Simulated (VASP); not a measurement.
# WS2 (P6_3/mmc) in VASP: phonons with PBE+D3(BJ)

Aim: the phonons of WS2 with PBE+D3(BJ).

All numbers are computed with VASP 6.6.1; they aren't measurements. Logs are shortened: lines on timing, memory, paths and dates and some standing lists are left out, and cuts for length are marked.

## (1) The cell of the first run

The structure is hexagonal, space group P6_3/mmc (No. 194). Conventional cell: a = 3.154 Å, b = 3.154 Å, c = 12.141 Å, α = 90.00°, β = 90.00°, γ = 120.00°. Within 3.2 Å of W (site symmetry -6m2) lie 6 S at 2.41 Å and 6 W at 3.15 Å. Within 3.2 Å of S (site symmetry 3m) lie 3 W at 2.41 Å and 7 S at 3.15 Å.

## (2) Phonons, PBE+D3(BJ)

INCAR

```
SYSTEM = WS2
PREC = Accurate
ENCUT = 520
EDIFF = 1E-8
ISMEAR = 0
SIGMA = 0.01
LREAL = .FALSE.
LASPH = .TRUE.
NELM = 100
ALGO = Normal
ISIF = 2
LWAVE = .FALSE.
LCHARG = .FALSE.
GGA = PE
IVDW = 12
NBANDS = 35
IBRION = 6
NFREE = 2
POTIM = 0.015
NSW = 1
KPAR = 2
```

KPOINTS

```
Automatic mesh
0
G
  12 12 3
  0 0 0
```

POSCAR

```
WS2
1.0
    3.1540936423      0.0000000000      0.0000000000
   -1.5770468212      2.7315252202      0.0000000000
    0.0000000000      0.0000000000     12.1409075024
W S
2 4
Direct
    0.3333333333      0.6666666667      0.2500000000
    0.6666666667      0.3333333333      0.7500000000
    0.3333333333      0.6666666667      0.6202953653
    0.6666666667      0.3333333333      0.1202953653
    0.3333333333      0.6666666667      0.8797046347
    0.6666666667      0.3333333333      0.3797046347
```

Potentials or basis: VASP PAW PBE potentials, release 64 (W_sv, S).

The run is started by

```bash
> cat potpaw_PBE.64/W_sv/POTCAR potpaw_PBE.64/S/POTCAR > POTCAR
> mpirun -np 2 vasp_std > vasp.out
```

OUTCAR:

```text
SYSTEM = WS2
   PREC = Accurate
   ENCUT = 520
   EDIFF = 1E-8
   ISMEAR = 0
   LREAL = .FALSE.
   LASPH = .TRUE.
   NELM = 100
   ISIF = 2
   GGA = PE
   IVDW = 12
   IBRION = 6
   NFREE = 2
   POTIM = 0.015
   NSW = 1
 IVDW          = 12

 ion  position               nearest neighbor table
   1  0.333  0.667  0.250-   4 2.41   6 2.41   4 2.41   6 2.41   4 2.41   6 2.41
   2  0.667  0.333  0.750-   3 2.41   5 2.41   3 2.41   5 2.41   3 2.41   5 2.41
   3  0.333  0.667  0.620-   2 2.41   2 2.41   2 2.41
   4  0.667  0.333  0.120-   1 2.41   1 2.41   1 2.41
   5  0.333  0.667  0.880-   2 2.41   2 2.41   2 2.41
   6  0.667  0.333  0.380-   1 2.41   1 2.41   1 2.41

  LATTYP: Found a hexagonal cell.
 ALAT       =     3.1540936423
 C/A-ratio  =     3.8492539789

  Lattice vectors:

 A1 = (   3.1540936423,   0.0000000000,   0.0000000000)
 A2 = (  -1.5770468212,   2.7315252202,   0.0000000000)
 A3 = (   0.0000000000,   0.0000000000,  12.1409075024)

Analysis of symmetry for initial positions (statically):
=====================================================================
 Subroutine PRICEL returns:
 Original cell was already a primitive cell.

 Routine SETGRP: Setting up the symmetry group for a
 hexagonal supercell.

 Subroutine GETGRP returns: Found 24 space group operations
 (whereof 12 operations were pure point group operations)
 out of a pool of 24 trial point group operations.

The static configuration has the point symmetry D_3d.
 The point group associated with its full space group is D_6h.

Analysis of symmetry for dynamics (positions and initial velocities):
=====================================================================
 Subroutine PRICEL returns:
 Original cell was already a primitive cell.

 Routine SETGRP: Setting up the symmetry group for a
 hexagonal supercell.

 Subroutine GETGRP returns: Found 24 space group operations
 (whereof 12 operations were pure point group operations)
 out of a pool of 24 trial point group operations.

The dynamic configuration has the point symmetry D_3d.
 The point group associated with its full space group is D_6h.

 Subroutine INISYM returns: Found 24 space group operations
 (whereof 12 operations are pure point group operations),
 and found     1 'primitive' translations

----------------------------------------------------------------------------------------

                                     Primitive cell

  volume of cell :     104.5998

  direct lattice vectors                    reciprocal lattice vectors
     3.154093642  0.000000000  0.000000000     0.317048291  0.183047916  0.000000000
    -1.577046821  2.731525220  0.000000000     0.000000000  0.366095833  0.000000000
     0.000000000  0.000000000 12.140907502     0.000000000  0.000000000  0.082366166

  length of vectors
     3.154093642  3.154093642 12.140907502     0.366095833  0.366095833  0.082366166

  position of ions in fractional coordinates (direct lattice)
     0.333333333  0.666666667  0.250000000
     0.666666667  0.333333333  0.750000000
     0.333333333  0.666666667  0.620295365
     0.666666667  0.333333333  0.120295365
     0.333333333  0.666666667  0.879704635
     0.666666667  0.333333333  0.379704635

  ion indices of the primitive-cell ions
   primitive index   ion index
                 1           1
                 2           2
                 3           3
                 4           4
                 5           5
                 6           6

----------------------------------------------------------------------------------------

 KPOINTS: Automatic mesh

Automatic generation of k-mesh.
 Grid dimensions read from file:
 generate k-points for:   12   12    3

 Generating k-lattice:

  Cartesian coordinates                     Fractional coordinates (reciprocal lattice)
     0.026420691  0.015253993  0.000000000     0.083333333  0.000000000  0.000000000
     0.000000000  0.030507986  0.000000000     0.000000000  0.083333333  0.000000000
[... 47 lines left out ...]
   NGXF,Y,Z  is equivalent  to a cutoff of  25.30, 25.30, 24.65 a.u.
 SYSTEM =  WS2
   PREC   = accura    normal or accurate (medium, high low for compatibility)
   ISTART =      0    job   : 0-new  1-cont  2-samecut
   ICHARG =      2    charge: 1-file 2-atom 10-const
   ISPIN  =      1    spin polarized calculation?
   LNONCOLLINEAR =      F non collinear calculations
   LSORBIT =      F    spin-orbit coupling
   LASPH  =      T    aspherical Exc in radial PAW
   ENCUT  =  520.0 eV  38.22 Ry    6.18 a.u.   5.86  5.86 22.57*2*pi/ulx,y,z
   NELM   =    100;   NELMIN=  2; NELMDL= -5     # of ELM steps
   EDIFF  = 0.1E-07   stopping-criterion for ELM
   LREAL  =      F    real-space projection
   EDIFFG = 0.1E-06   stopping-criterion for IOM
   NSW    =    109    number of steps for IOM
   IBRION =      6    ionic relax: 0-MD 1-quasi-New 2-CG
   NFREE  =      2    steps in history (QN), initial steepest desc. (CG)
   ISIF   =      2    stress and relaxation
   ISYM   =      2    0-nonsym 1-usesym 2-fastsym
   POTIM  = 0.0150    time-step for ionic-motion
   TEBEG  =    0.0;   TEEND  =   0.0 temperature during run
   PSTRESS=    0.0 pullay stress
   NELECT =      52.0000    total number of electrons
   NUPDOWN=      -1.0000    fix difference up-down
   EMIN   =  10.00;   EMAX   =-10.00  energy-range for DOS
   EFERMI =   0.00;   METHOD = LEGACY
   ISMEAR =     0;   SIGMA  =   0.01  broadening in eV -4-tet -1-fermi 0-gaus
   EFERMI_NEDOS =   21; number of points for ismear=-14 and -15
   IALGO  =     38    algorithm
   IMIX   =      4    mixing-type and parameters
     AMIX     =   0.40;   BMIX     =  1.00
     AMIX_MAG =   1.60;   BMIX_MAG =  1.00
  volume/ion in A,a.u.               =      17.43       117.65
  Fermi-wavevector in a.u.,A,eV,Ry     =   1.296878  2.450743 22.883520  1.681891
  Thomas-Fermi vector in A             =   2.428306
   LORBIT       =      0    0 simple, 1 ext, 2 COOP (PROOUT), +10 PAW based schemes
   GGA     = PE    functional components
   LHFCALC =     F    Hartree Fock is set to
   AEXX    =    0.0000 exact exchange contribution
   IVDW    =    12    specifies the selected vdW correction
   LEPSILON=     F    determine dielectric tensor
   LRPA    =     F    only Hartree local field effects (RPA)
 finite differences with symmetry
 non-spin polarized calculation
 Gauss-broadening in eV      SIGMA  =   0.01
  energy-cutoff  :      520.00
  volume of cell :      104.60
 maximum number of plane-waves:      2838
 NGX is ok and might be reduce to    24
   NGX = 11   NGY = 11   NGZ = 45

--------------------------------------- Ionic step        1  -------------------------------------------

 number of electron      51.9999998 magnetization

 Free energy of the ion-electron system (eV)
  ---------------------------------------------------
  ext. energy  EPLUGINS =         0.00000000
  ---------------------------------------------------
  free energy    TOTEN  =       -47.18921892 eV

  energy without entropy =      -47.18921892  energy(sigma->0) =      -47.18921892

------------------------ aborting loop because EDIFF is reached ----------------------------------------

 Edisp (eV)   -2.61074

 E8    (eV) :    -1.0971
[... 343 lines left out ...]
--------------------------------------- Ionic step        9  -------------------------------------------

 number of electron      51.9999999 magnetization

 Free energy of the ion-electron system (eV)
  ---------------------------------------------------
  ext. energy  EPLUGINS =         0.00000000
  ---------------------------------------------------
  free energy    TOTEN  =       -47.18702549 eV

  energy without entropy =      -47.18702549  energy(sigma->0) =      -47.18702549

 E-fermi :   7.8963     XC(G=0): -11.0831

 val. band max:        7.7214991195   @ k =   0.0000   0.0000   0.0000
 cond. band min:       8.6239072750   @ k =   0.1667   0.1667   0.0000
 fundamental gap:      0.9024081554
 Fermi energy:         7.8963010796

 k-point     1 :       0.0000    0.0000    0.0000
  band No.  band energies     occupation
      1     -66.9224      2.00000
      2     -66.9215      2.00000
      3     -31.1790      2.00000
      4     -31.1763      2.00000
      5     -31.0010      2.00000
      6     -31.0010      2.00000
[... 901 lines left out ...]
     34      11.6740      0.00000
     35      13.4765      0.00000

 [... further k-points ...]

------------------------ aborting loop because EDIFF is reached ----------------------------------------

 Edisp (eV)   -2.61090

 E8    (eV) :    -1.0972
[... 29 lines left out ...]
  FREE ENERGIE OF THE ION-ELECTRON SYSTEM (eV)
  ---------------------------------------------------
  free  energy   TOTEN  =       -49.7979211972 eV

  energy  without entropy=      -49.7979211972  energy(sigma->0) =      -49.79792120

 INTERNAL STRAIN TENSORS FROM DISPLACED ATOMS
 ============================================

 INTERNAL STRAIN TENSOR FOR ION    1 for displacements in x,y,z  (eV/Angst):
          X           Y           Z          XY          YZ          ZX
  --------------------------------------------------------------------------------
  x     0.00000    -0.00000    -0.00000    -7.08529     0.00000     0.00000
  y    -7.08529     7.08529     0.00000    -0.00000     0.00000     0.00000
  z     0.00000    -0.00000    -0.00000    -0.00000     0.00000    -0.00000

 INTERNAL STRAIN TENSOR FOR ION    6 for displacements in x,y,z  (eV/Angst):
          X           Y           Z          XY          YZ          ZX
  --------------------------------------------------------------------------------
  x    -0.00000     0.00000     0.00000     3.67491     0.00000   -15.21185
  y     3.67491    -3.67491    -0.00000     0.00000   -15.21185     0.00000
  z   -11.31482   -11.31482   -29.62565     0.00000     0.00000     0.00000

 Eigenvectors and eigenvalues of the dynamical matrix
 ----------------------------------------------------

   1 f  =   13.129799 THz    82.496962 2PiTHz  437.962962 cm-1    54.300462 meV
             X         Y         Z           dx          dy          dz
     -0.000000  1.821017  3.035227     0.000000    0.000000   -0.348694
      1.577047  0.910508  9.105681     0.000000    0.000000    0.348694
     -0.000000  1.821017  7.530949    -0.000000   -0.000000   -0.434979
      1.577047  0.910508  1.460495    -0.000000   -0.000000    0.434979
     -0.000000  1.821017 10.680413    -0.000000   -0.000000   -0.434979
      1.577047  0.910508  4.609959    -0.000000   -0.000000    0.434979
[... 145 lines left out ...]
  18 f/i=    0.000221 THz     0.001390 2PiTHz    0.007377 cm-1     0.000915 meV
             X         Y         Z           dx          dy          dz
     -0.000000  1.821017  3.035227    -0.000000    0.000000   -0.608851
      1.577047  0.910508  9.105681    -0.000000    0.000000   -0.608851
     -0.000000  1.821017  7.530949    -0.000000    0.000000   -0.254264
      1.577047  0.910508  1.460495    -0.000000    0.000000   -0.254264
     -0.000000  1.821017 10.680413    -0.000000    0.000000   -0.254264
      1.577047  0.910508  4.609959    -0.000000    0.000000   -0.254264

 ELASTIC MODULI CONTR FROM IONIC RELAXATION (kBar)
 Direction    XX          YY          ZZ          XY          YZ          ZX
 --------------------------------------------------------------------------------
 XX        -453.7347   -299.8749   -986.5903      0.0000      0.0000      0.0000
 YY        -299.8749   -453.7347   -986.5903      0.0000     -0.0000      0.0000
 ZZ        -986.5903   -986.5903  -2583.1953      0.0000      0.0000      0.0000
 XY           0.0000      0.0000      0.0000    -76.9299      0.0000      0.0000
 YZ           0.0000     -0.0000      0.0000      0.0000  -1388.5718      0.0000
 ZX          -0.0000      0.0000      0.0000     -0.0000      0.0000  -1388.5707
 --------------------------------------------------------------------------------
```

Wall time 11 min (2 MPI ranks of Intel Xeon Platinum 8488C (Sapphire Rapids), shared host); peak memory 1 GiB.

What came out:

```yaml
Highest_phonon_frequency_at_Γ_LO-TO_splitting_left_out: 438 cm⁻¹
Dispersion_energy_per_atom: -0.435 eV
```

Phonon frequencies in cm⁻¹ (negative: imaginary):
| q point | frequencies |
| --- | --- |
| (0.000, 0.000, 0.000) | 0 0 0 29 29 51 291 291 294 294 350 350 350 350 411 420 432 438 |

Caveat: spin-orbit coupling is left out, which moves the levels of the heavy elements.
